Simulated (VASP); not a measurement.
# Al3Si2I (P3m1) in VASP: notebook

Al3Si2I is run at these levels: PBE; tasks: single point, relaxation of cell and atoms.

Everything below comes from runs of VASP 6.6.1. Logs are shortened: lines on timing, memory, paths and dates and some standing lists are left out, and cuts for length are marked.

## 1. The cell of the first run

Symmetry: P3m1, No. 156, trigonal system. The conventional cell has a = 4.155 Å, b = 4.155 Å, c = 8.593 Å, α = 90.00°, β = 90.00°, γ = 120.00°. Al (site symmetry 3m) has 4 Si at 2.59 to 3.32 Å and 3 I at 3.15 Å and 3 Al at 3.16 Å within 3.4 Å. Within 3.5 Å of Al (site symmetry 3m) lie 6 Si at 2.63 to 2.71 Å and 6 Al at 3.05 to 3.16 Å. Al (site symmetry 3m) has 4 Si at 2.48 to 2.96 Å and 3 Al at 3.05 Å within 3.3 Å. Si (site symmetry 3m) has 7 Al at 2.48 to 3.32 Å and 3 Si at 3.35 Å within 3.4 Å. Si (site symmetry 3m) has 7 Al at 2.59 to 2.96 Å and 3 Si at 3.35 Å within 3.4 Å. Within 4.2 Å of I (site symmetry 3m) lie 7 Al at 3.15 to 4.11 Å and 6 Si at 3.87 to 4.02 Å and 6 I at 4.15 Å.

The cell was generated, and may not be a known phase.

## 2. Single point, PBE

Input file INCAR:

```
SYSTEM = Al3Si2I
PREC = Accurate ; ENCUT = 500
EDIFF = 1E-6 ; ISMEAR = 0
SIGMA = 0.15 ; LREAL = .FALSE.
LASPH = .TRUE. ; NELM = 120
ALGO = Normal ; ISIF = 2
LWAVE = .FALSE. ; LCHARG = .TRUE.
GGA = PE ; LELF = .TRUE.
LVHAR = .TRUE. ; NBANDS = 21
GGA_COMPAT = .FALSE.
```

Input file KPOINTS:

```
Automatic mesh
0
G
  4 4 2
  0 0 0
```

Input file POSCAR:

```
Al3Si2I
1.0
    4.1545888399     -0.0000000031      0.0000000000
   -2.0772944173      3.5979794791      0.0000000000
    0.0000000000      0.0000000000      8.5926399053
Al Si I
3 2 1
Direct
    0.0000000000      0.0000000000      1.1729742257
    0.6666666667      0.3333333333      0.4128909715
    0.3333333333      0.6666666667      0.6326307097
    0.0000000000      0.0000000000      0.5595410272
    0.3333333333      0.6666666667      0.2881867932
    0.6666666667      0.3333333333      0.9350752927
```

Potentials or basis: VASP PAW PBE potentials, release 64 (Al, Si, I).

Run with:

```bash
> cat potpaw_PBE.64/Al/POTCAR potpaw_PBE.64/Si/POTCAR potpaw_PBE.64/I/POTCAR > POTCAR
> mpirun -np 1 vasp_std > vasp.out
```

OUTCAR:

```text
SYSTEM = Al3Si2I
   PREC = Accurate
   ENCUT = 500
   EDIFF = 1E-6
   ISMEAR = 0
   LREAL = .FALSE.
   LASPH = .TRUE.
   NELM = 120
   ISIF = 2
   GGA = PE

 ion  position               nearest neighbor table
   1  0.000  0.000  0.173-   5 2.59   5 2.59   5 2.59   6 3.15   6 3.15   6 3.15   2 3.16   2 3.16
                             2 3.16
   2  0.667  0.333  0.413-   5 2.63   5 2.63   5 2.63   4 2.71   4 2.71   4 2.71   3 3.05   3 3.05
                             3 3.05   1 3.16   1 3.16   1 3.16
   3  0.333  0.667  0.633-   4 2.48   4 2.48   4 2.48   5 2.96   2 3.05   2 3.05   2 3.05
   4  0.000  0.000  0.560-   3 2.48   3 2.48   3 2.48   2 2.71   2 2.71   2 2.71
   5  0.333  0.667  0.288-   1 2.59   1 2.59   1 2.59   2 2.63   2 2.63   2 2.63   3 2.96
   6  0.667  0.333  0.935-   1 3.15   1 3.15   1 3.15

  LATTYP: Found a hexagonal cell.
 ALAT       =     4.1545888399
 C/A-ratio  =     2.0682287072

  Lattice vectors:

 A1 = (   4.1545888399,  -0.0000000031,   0.0000000000)
 A2 = (  -2.0772944173,   3.5979794791,   0.0000000000)
 A3 = (   0.0000000000,   0.0000000000,   8.5926399053)

Analysis of symmetry for initial positions (statically):
=====================================================================
 Subroutine PRICEL returns:
 Original cell was already a primitive cell.

 Routine SETGRP: Setting up the symmetry group for a
 hexagonal supercell.

 Subroutine GETGRP returns: Found  6 space group operations
 (whereof  6 operations were pure point group operations)
 out of a pool of 24 trial point group operations.

The static configuration has the point symmetry C_3v.

Analysis of symmetry for dynamics (positions and initial velocities):
=====================================================================
 Subroutine PRICEL returns:
 Original cell was already a primitive cell.

 Routine SETGRP: Setting up the symmetry group for a
 hexagonal supercell.

 Subroutine GETGRP returns: Found  6 space group operations
 (whereof  6 operations were pure point group operations)
 out of a pool of 24 trial point group operations.

The dynamic configuration has the point symmetry C_3v.

 Subroutine INISYM returns: Found  6 space group operations
 (whereof  6 operations are pure point group operations),
 and found     1 'primitive' translations

----------------------------------------------------------------------------------------

                                     Primitive cell

  volume of cell :     128.4439

  direct lattice vectors                    reciprocal lattice vectors
     4.154588840 -0.000000003  0.000000000     0.240697705  0.138966885  0.000000000
    -2.077294417  3.597979479  0.000000000     0.000000000  0.277933770  0.000000000
     0.000000000  0.000000000  8.592639905     0.000000000  0.000000000  0.116378670

  length of vectors
     4.154588840  4.154588840  8.592639905     0.277933770  0.277933770  0.116378670

  position of ions in fractional coordinates (direct lattice)
     0.000000000  0.000000000  0.172974226
     0.666666667  0.333333333  0.412890971
     0.333333333  0.666666667  0.632630710
     0.000000000  0.000000000  0.559541027
     0.333333333  0.666666667  0.288186793
     0.666666667  0.333333333  0.935075293

  ion indices of the primitive-cell ions
   primitive index   ion index
                 1           1
                 2           2
                 3           3
                 4           4
                 5           5
                 6           6

----------------------------------------------------------------------------------------

 KPOINTS: Automatic mesh

Automatic generation of k-mesh.
 Grid dimensions read from file:
 generate k-points for:    4    4    2

 Generating k-lattice:

  Cartesian coordinates                     Fractional coordinates (reciprocal lattice)
     0.060174426  0.034741721  0.000000000     0.250000000 -0.000000000  0.000000000
     0.000000000  0.069483442  0.000000000    -0.000000000  0.250000000  0.000000000
     0.000000000  0.000000000  0.058189335     0.000000000  0.000000000  0.500000000

  Length of vectors
     0.069483442  0.069483442  0.058189335

  Shift w.r.t. Gamma in fractional coordinates (k-lattice)
     0.000000000  0.000000000  0.000000000

 Subroutine IBZKPT returns following result:
 ===========================================

 Found      8 irreducible k-points:

 Following reciprocal coordinates:
            Coordinates               Weight
  0.000000  0.000000  0.000000      1.000000
  0.250000 -0.000000  0.000000      6.000000
  0.500000 -0.000000  0.000000      3.000000
  0.250000  0.250000  0.000000      6.000000
  0.000000  0.000000  0.500000      1.000000
  0.250000 -0.000000  0.500000      6.000000
  0.500000 -0.000000  0.500000      3.000000
  0.250000  0.250000  0.500000      6.000000
   k-points           NKPTS =      8   k-points in BZ     NKDIM =      8   number of bands    NBANDS=     21
   number of dos      NEDOS =    301   number of ions     NIONS =      6
   total plane-waves  NPLWV =  57600
   dimension x,y,z NGX =    30 NGY =   30 NGZ =   64
   dimension x,y,z NGXF=    60 NGYF=   60 NGZF=  128
   ions per type =               3   2   1
   NGX,Y,Z   is equivalent  to a cutoff of  12.00, 12.00, 12.38 a.u.
   NGXF,Y,Z  is equivalent  to a cutoff of  24.01, 24.01, 24.76 a.u.
 SYSTEM =  Al3Si2I
   PREC   = accura    normal or accurate (medium, high low for compatibility)
   ISTART =      0    job   : 0-new  1-cont  2-samecut
   ICHARG =      2    charge: 1-file 2-atom 10-const
   ISPIN  =      1    spin polarized calculation?
   LNONCOLLINEAR =      F non collinear calculations
   LSORBIT =      F    spin-orbit coupling
   LASPH  =      T    aspherical Exc in radial PAW
   ENCUT  =  500.0 eV  36.75 Ry    6.06 a.u.   7.57  7.57 15.67*2*pi/ulx,y,z
   NELM   =    120;   NELMIN=  2; NELMDL= -5     # of ELM steps
   EDIFF  = 0.1E-05   stopping-criterion for ELM
   LREAL  =      F    real-space projection
[... 7 lines left out ...]
   TEBEG  =    0.0;   TEEND  =   0.0 temperature during run
   PSTRESS=    0.0 pullay stress
   NELECT =      24.0000    total number of electrons
   NUPDOWN=      -1.0000    fix difference up-down
   EMIN   =  10.00;   EMAX   =-10.00  energy-range for DOS
   EFERMI =   0.00;   METHOD = LEGACY
   ISMEAR =     0;   SIGMA  =   0.15  broadening in eV -4-tet -1-fermi 0-gaus
   EFERMI_NEDOS =   21; number of points for ismear=-14 and -15
   IALGO  =     38    algorithm
   IMIX   =      4    mixing-type and parameters
     AMIX     =   0.40;   BMIX     =  1.00
     AMIX_MAG =   1.60;   BMIX_MAG =  1.00
  volume/ion in A,a.u.               =      21.41       144.46
  Fermi-wavevector in a.u.,A,eV,Ry     =   0.935924  1.768641 11.918086  0.875955
  Thomas-Fermi vector in A             =   2.062882
   LORBIT       =      0    0 simple, 1 ext, 2 COOP (PROOUT), +10 PAW based schemes
   GGA     = PE    functional components
   LHFCALC =     F    Hartree Fock is set to
   AEXX    =    0.0000 exact exchange contribution
   IVDW    =     0    specifies the selected vdW correction
   LEPSILON=     F    determine dielectric tensor
   LRPA    =     F    only Hartree local field effects (RPA)
 non-spin polarized calculation
 Gauss-broadening in eV      SIGMA  =   0.15
  energy-cutoff  :      500.00
  volume of cell :      128.44
 maximum number of plane-waves:      3278
   NGX = 15   NGY = 15   NGZ = 31

 number of electron      24.0000001 magnetization

 Free energy of the ion-electron system (eV)
  ---------------------------------------------------
  ext. energy  EPLUGINS =         0.00000000
  ---------------------------------------------------
  free energy    TOTEN  =       -22.88938299 eV

  energy without entropy =      -22.88315242  energy(sigma->0) =      -22.88626770

 E-fermi :   6.5676     XC(G=0):  -9.5443

 val. band max:        6.4036079286   @ k =   0.5000  -0.0000   0.5000
 cond. band min:       6.7604501277   @ k =   0.2500   0.2500   0.0000
 fundamental gap:      0.3568421992
 Fermi energy:         6.5676173611

 k-point     1 :       0.0000    0.0000    0.0000
  band No.  band energies     occupation
      1      -7.0966      2.00000
      2      -4.9400      2.00000
      3      -2.7122      2.00000
      4       2.1815      2.00000
      5       2.6718      2.00000
      6       4.4853      2.00000
[... 13 lines left out ...]
     20      10.3532      0.00000
     21      10.7953      0.00000

 k-point     2 :       0.2500   -0.0000    0.0000
  band No.  band energies     occupation
      1      -6.8346      2.00000
      2      -4.3081      2.00000
      3      -2.1059      2.00000
      4       1.0260      2.00000
      5       2.1011      2.00000
      6       2.7430      2.00000
[... 13 lines left out ...]
     20      11.1804      0.00000
     21      11.7094      0.00000

 k-point     3 :       0.5000   -0.0000    0.0000
  band No.  band energies     occupation
      1      -6.5357      2.00000
      2      -2.8123      2.00000
      3      -2.0040      2.00000
      4      -0.2560      2.00000
      5       0.5034      2.00000
      6       1.3441      2.00000
[... 13 lines left out ...]
     20      12.2225      0.00000
     21      13.8625      0.00000

 k-point     4 :       0.2500    0.2500    0.0000
  band No.  band energies     occupation
      1      -6.5406      2.00000
      2      -3.0910      2.00000
      3      -1.3778      2.00000
      4       0.0146      2.00000
      5       0.3348      2.00000
      6       1.5375      2.00000
[... 13 lines left out ...]
     20      11.9880      0.00000
     21      12.6027      0.00000

 k-point     5 :       0.0000    0.0000    0.5000
  band No.  band energies     occupation
      1      -7.0755      2.00000
      2      -5.0785      2.00000
      3      -2.3126      2.00000
      4       0.7004      2.00000
      5       4.5153      2.00000
      6       4.5153      2.00000
[... 13 lines left out ...]
     20      10.2261      0.00000
     21      11.1935      0.00000

 k-point     6 :       0.2500   -0.0000    0.5000
  band No.  band energies     occupation
      1      -6.8233      2.00000
      2      -4.4067      2.00000
      3      -1.8286      2.00000
      4       1.0977      2.00000
      5       1.4066      2.00000
      6       2.5370      2.00000
[... 13 lines left out ...]
     20      11.2641      0.00000
     21      11.6752      0.00000

 k-point     7 :       0.5000   -0.0000    0.5000
  band No.  band energies     occupation
      1      -6.5338      2.00000
      2      -2.7812      2.00000
      3      -2.0828      2.00000
      4      -0.5443      2.00000
      5       1.0342      2.00000
      6       2.0208      2.00000
[... 13 lines left out ...]
     20      12.0843      0.00000
     21      12.8285      0.00000

 k-point     8 :       0.2500    0.2500    0.5000
  band No.  band energies     occupation
      1      -6.5381      2.00000
      2      -3.1199      2.00000
      3      -1.3567      2.00000
      4       0.0437      2.00000
      5       0.2873      2.00000
      6       1.4796      2.00000
[... 13 lines left out ...]
     20      12.2487      0.00000
     21      12.5174      0.00000

------------------------ aborting loop because EDIFF is reached ----------------------------------------

  FORCE on cell =-STRESS in cart. coord.  units (eV):
  Direction    XX          YY          ZZ          XY          YZ          ZX
  --------------------------------------------------------------------------------------
  -------------------------------------------------------------------------------------
  Total        0.0409116      0.0409116     -0.6320357     -0.0000000      0.0000000      0.0000000
  in kB        0.5103208      0.5103208     -7.8838591     -0.0000000      0.0000000      0.0000000
  external PRESSURE =      -2.2877392 kB  Pullay stress =       0.0000000 kB

 VOLUME and BASIS-vectors are now :
 -----------------------------------------------------------------------------
  energy-cutoff  :      500.00
  volume of cell :      128.44
      direct lattice vectors                 reciprocal lattice vectors
     4.154588840 -0.000000003  0.000000000     0.240697705  0.138966885  0.000000000
    -2.077294417  3.597979479  0.000000000     0.000000000  0.277933770  0.000000000
     0.000000000  0.000000000  8.592639905     0.000000000  0.000000000  0.116378670

 POSITION                                       TOTAL-FORCE (eV/Angst)
 -----------------------------------------------------------------------------------
      0.00000      0.00000      1.48631        -0.000000      0.000000      0.009720
      2.07729      1.19933      3.54782        -0.000000      0.000000      0.000491
      0.00000      2.39865      5.43597         0.000000     -0.000000      0.019619
      0.00000      0.00000      4.80793        -0.000000      0.000000     -0.058376
      0.00000      2.39865      2.47629        -0.000000      0.000000      0.077436
      2.07729      1.19933      8.03477         0.000000     -0.000000     -0.048891
 -----------------------------------------------------------------------------------
    total drift:                               -0.000000      0.000000     -0.000041

  FREE ENERGIE OF THE ION-ELECTRON SYSTEM (eV)
  ---------------------------------------------------
  free  energy   TOTEN  =       -22.8893829876 eV

  energy  without entropy=      -22.8831524197  energy(sigma->0) =      -22.88626770
```

Run time: 25 s. Hardware: 1 thread of Intel Xeon 8481C, shared host; peak memory 0.24 GiB.

Results:

| Property | Result |
| --- | --- |
| Free energy | -22.8894 eV |
| Pressure | -0.2 GPa |
| Largest force | 0.077 eV/Å |
| Band gap on the k mesh | zero (bands 12 and 13 overlap by 1.19 eV) |

Forces in eV/Å, atoms in the order of the input:
```
Al   0.000  0.000  0.010
Al   0.000  0.000  0.000
Al   0.000  0.000  0.020
Si   0.000  0.000 -0.058
Si   0.000  0.000  0.077
I    0.000  0.000 -0.049
```

Caveat: the k points lie up to 0.44 Å⁻¹ apart, too coarse for converged energies and pressures of a metal; spin-orbit coupling is left out, which moves the levels of the heavy elements.

[end of part 1 of 2]

The gap in the log of VASP goes by the Fermi energy; the results here count the filled bands.